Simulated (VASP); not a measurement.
# SiO2 (P1) in VASP: single point with PBE

Aim: the single point of SiO2 with PBE.

Program: VASP 6.6.1. These are calculated values, not measurements. Logs are shortened: lines on timing, memory, paths and dates and some standing lists are left out, and cuts for length are marked.

## Step 1: The cell of the first run

The typed cell holds 6 atoms: a = 4.955 Å, b = 4.980 Å, c = 5.044 Å, α = 123.91°, β = 119.33°, γ = 85.83°.

## Step 2: Single point, PBE (atoms moved at random and the cell strained at random)

INCAR

```
SYSTEM = SiO2
PREC = Accurate
ENCUT = 600
EDIFF = 1E-6
ISMEAR = 0
SIGMA = 0.05
LREAL = .FALSE.
LASPH = .TRUE.
NELM = 120
ALGO = Normal
ISIF = 2
LWAVE = .FALSE.
LCHARG = .TRUE.
GGA = PE
LELF = .TRUE.
LVHAR = .TRUE.
NBANDS = 25
GGA_COMPAT = .FALSE.
```

KPOINTS

```
Automatic mesh
0
G
  6 6 6
  0 0 0
```

POSCAR

```
SiO2
1.0
   -2.2887801609      2.4786964729      3.6289817049
    2.3231582152     -2.4702930156      3.6466767011
    2.3892955644      2.5708084192     -3.6232569137
Si O
2 4
Direct
    0.0005287843     -0.0098739551     -0.0052513288
    0.7466231346      0.2447632206      0.4958363475
    0.9773693605      0.6382828613      0.8535016348
    0.3764954771      0.2204860965      0.3460656695
    0.7649950013      0.1301410285      0.1463676284
    0.8839882422      0.0262007483      0.6634800487
```

Potentials or basis: VASP PAW PBE potentials, release 64 (Si, O).

Launch:

```sh
$ cat potpaw_PBE.64/Si/POTCAR potpaw_PBE.64/O/POTCAR > POTCAR
$ mpirun -np 1 vasp_std > vasp.out
```

OUTCAR:

```text
SYSTEM = SiO2
   PREC = Accurate
   ENCUT = 600
   EDIFF = 1E-6
   ISMEAR = 0
   LREAL = .FALSE.
   LASPH = .TRUE.
   NELM = 120
   ISIF = 2
   GGA = PE

 ion  position               nearest neighbor table
   1  0.001  0.990  0.995-   3 1.47   6 1.59   5 1.61   4 1.65   2 2.97   2 2.98   2 3.10   2 3.12

   2  0.747  0.245  0.496-   5 1.57   4 1.59   6 1.65   3 1.66   1 2.97   1 2.98   1 3.10   1 3.12

   3  0.977  0.638  0.854-   1 1.47   2 1.66
   4  0.376  0.220  0.346-   2 1.59   1 1.65
   5  0.765  0.130  0.146-   2 1.57   1 1.61
   6  0.884  0.026  0.663-   1 1.59   2 1.65

  LATTYP: Found a triclinic cell.
 ALAT       =     4.9797251569
 B/A-ratio  =     1.4610735028
 C/A-ratio  =     2.2027687098
 COS(alpha) =     0.0019817715
 COS(beta)  =     0.6448433688
 COS(gamma) =     0.7339275243

  Lattice vectors:

 A1 = (   2.3231582152,  -2.4702930156,   3.6466767011)
 A2 = (   0.0343780543,   0.0084034573,   7.2756584060)
 A3 = (   4.5114229726,  -9.9984943806,   0.0119702050)

Analysis of symmetry for initial positions (statically):
=====================================================================
 Subroutine PRICEL returns:
 Original cell was already a primitive cell.

 Routine SETGRP: Setting up the symmetry group for a
 triclinic supercell.

 Subroutine GETGRP returns: Found  1 space group operations
 (whereof  1 operations were pure point group operations)
 out of a pool of  2 trial point group operations.

The static configuration has the point symmetry C_1 .

Analysis of symmetry for dynamics (positions and initial velocities):
=====================================================================
 Subroutine PRICEL returns:
 Original cell was already a primitive cell.

 Routine SETGRP: Setting up the symmetry group for a
 triclinic supercell.

 Subroutine GETGRP returns: Found  1 space group operations
 (whereof  1 operations were pure point group operations)
 out of a pool of  2 trial point group operations.

The dynamic configuration has the point symmetry C_1 .

 Subroutine INISYM returns: Found  1 space group operations
 (whereof  1 operations are pure point group operations),
 and found     1 'primitive' translations

----------------------------------------------------------------------------------------

                                     Primitive cell

  volume of cell :      86.5253

  direct lattice vectors                    reciprocal lattice vectors
    -2.288780161  2.478696473  3.628981705    -0.004904935  0.197981263  0.137239111
     2.323158215 -2.470293016  3.646676701     0.211618700 -0.004367178  0.136449735
     2.389295564  2.570808419 -3.623256914     0.208073864  0.193898670 -0.001207120

  length of vectors
     4.954993345  4.979725157  5.044381021     0.240946493  0.251833431  0.284416744

  position of ions in fractional coordinates (direct lattice)
     0.000528784  0.990126045  0.994748671
     0.746623135  0.244763221  0.495836348
     0.977369360  0.638282861  0.853501635
     0.376495477  0.220486096  0.346065669
     0.764995001  0.130141028  0.146367628
     0.883988242  0.026200748  0.663480049

  ion indices of the primitive-cell ions
   primitive index   ion index
                 1           1
                 2           2
                 3           3
                 4           4
                 5           5
                 6           6

----------------------------------------------------------------------------------------

 KPOINTS: Automatic mesh

Automatic generation of k-mesh.
 Grid dimensions read from file:
 generate k-points for:    6    6    6

 Generating k-lattice:

  Cartesian coordinates                     Fractional coordinates (reciprocal lattice)
    -0.000817489  0.032996877  0.022873185     0.166666667 -0.000000000  0.000000000
     0.035269783 -0.000727863  0.022741622    -0.000000000  0.166666667  0.000000000
     0.034678977  0.032316445 -0.000201187     0.000000000 -0.000000000  0.166666667

  Length of vectors
     0.040157749  0.041972238  0.047402791

  Shift w.r.t. Gamma in fractional coordinates (k-lattice)
     0.000000000  0.000000000  0.000000000

 Subroutine IBZKPT returns following result:
 ===========================================

 Found    112 irreducible k-points:

 Following reciprocal coordinates:
            Coordinates               Weight
  0.000000  0.000000  0.000000      1.000000
  0.166667  0.000000 -0.000000      2.000000
  0.333333  0.000000 -0.000000      2.000000
  0.500000  0.000000 -0.000000      1.000000
 -0.000000  0.166667 -0.000000      2.000000
  0.166667  0.166667 -0.000000      2.000000
[... 16 lines left out ...]
  0.333333  0.000000  0.166667      2.000000
  0.500000 -0.000000  0.166667      2.000000
 [... further k-points ...]
   k-points           NKPTS =    112   k-points in BZ     NKDIM =    112   number of bands    NBANDS=     25
   number of dos      NEDOS =    301   number of ions     NIONS =      6
   total plane-waves  NPLWV =  64000
   dimension x,y,z NGX =    40 NGY =   40 NGZ =   40
   dimension x,y,z NGXF=    80 NGYF=   80 NGZF=   80
   ions per type =               2   4
   NGX,Y,Z   is equivalent  to a cutoff of  13.42, 13.35, 13.18 a.u.
   NGXF,Y,Z  is equivalent  to a cutoff of  26.84, 26.71, 26.37 a.u.
 SYSTEM =  SiO2
   PREC   = accura    normal or accurate (medium, high low for compatibility)
   ISTART =      0    job   : 0-new  1-cont  2-samecut
   ICHARG =      2    charge: 1-file 2-atom 10-const
   ISPIN  =      1    spin polarized calculation?
   LNONCOLLINEAR =      F non collinear calculations
   LSORBIT =      F    spin-orbit coupling
   LASPH  =      T    aspherical Exc in radial PAW
   ENCUT  =  600.0 eV  44.10 Ry    6.64 a.u.   9.90  9.95 10.07*2*pi/ulx,y,z
   NELM   =    120;   NELMIN=  2; NELMDL= -5     # of ELM steps
   EDIFF  = 0.1E-05   stopping-criterion for ELM
   LREAL  =      F    real-space projection
   EDIFFG = 0.1E-04   stopping-criterion for IOM
   NSW    =      0    number of steps for IOM
   IBRION =     -1    ionic relax: 0-MD 1-quasi-New 2-CG
   NFREE  =      0    steps in history (QN), initial steepest desc. (CG)
   ISIF   =      2    stress and relaxation
   ISYM   =      2    0-nonsym 1-usesym 2-fastsym
   POTIM  = 0.5000    time-step for ionic-motion
   TEBEG  =    0.0;   TEEND  =   0.0 temperature during run
   PSTRESS=    0.0 pullay stress
   NELECT =      32.0000    total number of electrons
   NUPDOWN=      -1.0000    fix difference up-down
   EMIN   =  10.00;   EMAX   =-10.00  energy-range for DOS
   EFERMI =   0.00;   METHOD = LEGACY
   ISMEAR =     0;   SIGMA  =   0.05  broadening in eV -4-tet -1-fermi 0-gaus
   EFERMI_NEDOS =   21; number of points for ismear=-14 and -15
   IALGO  =     38    algorithm
   IMIX   =      4    mixing-type and parameters
     AMIX     =   0.40;   BMIX     =  1.00
     AMIX_MAG =   1.60;   BMIX_MAG =  1.00
  volume/ion in A,a.u.               =      14.42        97.32
  Fermi-wavevector in a.u.,A,eV,Ry     =   1.175106  2.220629 18.787940  1.380875
  Thomas-Fermi vector in A             =   2.311492
   LORBIT       =      0    0 simple, 1 ext, 2 COOP (PROOUT), +10 PAW based schemes
   GGA     = PE    functional components
   LHFCALC =     F    Hartree Fock is set to
   AEXX    =    0.0000 exact exchange contribution
   IVDW    =     0    specifies the selected vdW correction
   LEPSILON=     F    determine dielectric tensor
   LRPA    =     F    only Hartree local field effects (RPA)
 non-spin polarized calculation
 Gauss-broadening in eV      SIGMA  =   0.05
  energy-cutoff  :      600.00
  volume of cell :       86.53
 maximum number of plane-waves:      2909
   NGX = 19   NGY = 19   NGZ = 21

 number of electron      31.9999999 magnetization

 Free energy of the ion-electron system (eV)
  ---------------------------------------------------
  ext. energy  EPLUGINS =         0.00000000
  ---------------------------------------------------
  free energy    TOTEN  =       -46.70938353 eV

  energy without entropy =      -46.70938353  energy(sigma->0) =      -46.70938353

 E-fermi :   0.0862     XC(G=0):  -8.3250

 val. band max:       -0.1119288350   @ k =   0.0000   0.0000   0.0000
 cond. band min:       5.8187511911   @ k =   0.0000   0.0000   0.0000
 fundamental gap:      5.9306800261
 Fermi energy:         0.0862034781

 k-point     1 :       0.0000    0.0000    0.0000
  band No.  band energies     occupation
      1     -19.6467      2.00000
      2     -17.6756      2.00000
      3     -17.2738      2.00000
      4     -17.1629      2.00000
      5      -9.4018      2.00000
      6      -5.7950      2.00000
[... 17 lines left out ...]
     24      13.0223      0.00000
     25      13.2699      0.00000

 k-point     2 :       0.1667    0.0000   -0.0000
  band No.  band energies     occupation
      1     -19.5775      2.00000
      2     -17.7002      2.00000
      3     -17.3079      2.00000
      4     -17.2433      2.00000
      5      -9.1877      2.00000
      6      -5.7802      2.00000
[... 17 lines left out ...]
     24      12.8926      0.00000
     25      13.3190      0.00000

 k-point     3 :       0.3333    0.0000   -0.0000
  band No.  band energies     occupation
      1     -19.4136      2.00000
      2     -17.8088      2.00000
      3     -17.4674      2.00000
      4     -17.2733      2.00000
      5      -8.7096      2.00000
      6      -5.8648      2.00000
[... 552 lines left out ...]
 k-point    23 :       0.3333    0.0000    0.1667
  band No.  band energies     occupation
      1     -19.2465      2.00000
      2     -18.0476      2.00000
      3     -17.4790      2.00000
      4     -17.2740      2.00000
      5      -8.2872      2.00000
      6      -6.3571      2.00000
[... 17 lines left out ...]
     24      12.8150      0.00000
     25      13.9618      0.00000

 k-point    24 :       0.5000   -0.0000    0.1667
  band No.  band energies     occupation
      1     -19.2808      2.00000
      2     -17.9739      2.00000
      3     -17.5212      2.00000
      4     -17.2571      2.00000
      5      -8.4121      2.00000
      6      -6.2072      2.00000
[... 17 lines left out ...]
     24      13.0316      0.00000
     25      13.8227      0.00000

 [... further k-points ...]

------------------------ aborting loop because EDIFF is reached ----------------------------------------

  FORCE on cell =-STRESS in cart. coord.  units (eV):
  Direction    XX          YY          ZZ          XY          YZ          ZX
  --------------------------------------------------------------------------------------
  -------------------------------------------------------------------------------------
  Total       11.1034673      1.5672227      6.6393302     -2.8431591     -2.4406557      1.2019999
  in kB      205.6014174     29.0200527    122.9395876    -52.6463964    -45.1932950     22.2572717
  external PRESSURE =     119.1870192 kB  Pullay stress =       0.0000000 kB

 VOLUME and BASIS-vectors are now :
 -----------------------------------------------------------------------------
  energy-cutoff  :      600.00
  volume of cell :       86.53
      direct lattice vectors                 reciprocal lattice vectors
    -2.288780161  2.478696473  3.628981705    -0.004904935  0.197981263  0.137239111
     2.323158215 -2.470293016  3.646676701     0.211618700 -0.004367178  0.136449735
     2.389295564  2.570808419 -3.623256914     0.208073864  0.193898670 -0.001207120

 POSITION                                       TOTAL-FORCE (eV/Angst)
 -----------------------------------------------------------------------------------
      4.67576      0.11272      0.00836         5.263057     -0.859616      4.454061
      0.04447      2.52072      1.80551         1.220500      1.750997     -0.653267
      1.28512      3.04005      2.78201        -6.219035      2.059349     -4.944216
      0.47736      1.27822      0.91645         0.739508     -0.968680     -1.042201
     -1.09885      1.95099      2.72041        -0.641591     -0.233163      0.689707
     -0.37714      3.83210      0.89956        -0.362439     -1.748887      1.495915
 -----------------------------------------------------------------------------------
    total drift:                               -0.000122      0.000801      0.000005

  FREE ENERGIE OF THE ION-ELECTRON SYSTEM (eV)
  ---------------------------------------------------
  free  energy   TOTEN  =       -46.7093835325 eV

  energy  without entropy=      -46.7093835325  energy(sigma->0) =      -46.70938353
```

Run time: 3.4 min. Hardware: 1 thread of Oxide Virtual Turin-like, shared host; peak memory 0.35 GiB.

Results:

```
Free energy            : -46.7094 eV
Pressure               : 11.9 GPa
Largest force          : 8.207 eV/Å
Band gap on the k mesh : 5.93 eV
```

Forces in eV/Å, atoms in the order of the input:
```
Si   5.263 -0.860  4.454
Si   1.220  1.751 -0.653
O   -6.219  2.059 -4.944
O    0.740 -0.969 -1.042
O   -0.642 -0.233  0.690
O   -0.362 -1.749  1.496
```

Stress tensor (GPa, compression positive):
```
20.56 -5.26  2.23
-5.26  2.90 -4.52
 2.23 -4.52 12.29
```

Caveat: the cell differs from its parent crystal (atoms moved at random and the cell strained at random); the stress differs along the axes, from 3 to 21 GPa; forces of over 1 eV/Å act on the atoms, so gaps and moduli don't describe the material at rest. A k mesh can miss the band edges.
